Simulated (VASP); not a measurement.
BaTe:

```xyz
2
Lattice="4.2448 0.0000 0.0000 0.0000 4.2448 0.0000 0.0000 0.0000 4.2448" Properties=species:S:1:pos:R:3 pbc="T T T"
Ba    0.0000    0.0000    0.0000
Te    2.1224    2.1224    2.1224
```

Base run:

```yaml
Program: VASP 6.6.1
Functional: PBE
Potentials_or_basis: VASP PAW PBE potentials, release 64 (Ba_sv, Te)
Cutoff: 520 eV
k_mesh: 4 × 4 × 4
Occupations: gaussian, width 0.01 eV
Spin: no spin polarisation
```

Its results: band gap on the k mesh 0.74 eV (least direct gap 0.95 eV); pressure 0.6 GPa.

Problem. The run is repeated on the same cell with these changes: functional from PBE to PBE0. What comes out?

Solution. Band gap on the k mesh 2.12 eV (least direct gap 2.33 eV); pressure -0.1 GPa.

Caveats: the structure was generated, so it needn't be the stable form of BaTe; spin-orbit coupling is left out, which moves the levels of the heavy elements; semilocal functionals underestimate gaps, and a narrow one can read as zero (at least some runs); the PAW data sets were made with another functional, which shifts forces and pressure a little (at least some runs).

A k mesh can miss the band edges.

Wall-clock times with 2 atoms in the input: PBE single point, 10 s; PBE0 single point, 7 min. They ran on one MPI rank of Intel Xeon Platinum 8259CL (Skylake/Cascade Lake). Launch command: `mpirun -np 1 vasp_std > vasp.out`. This isn't a like-for-like benchmark. The hosts were shared with other jobs.
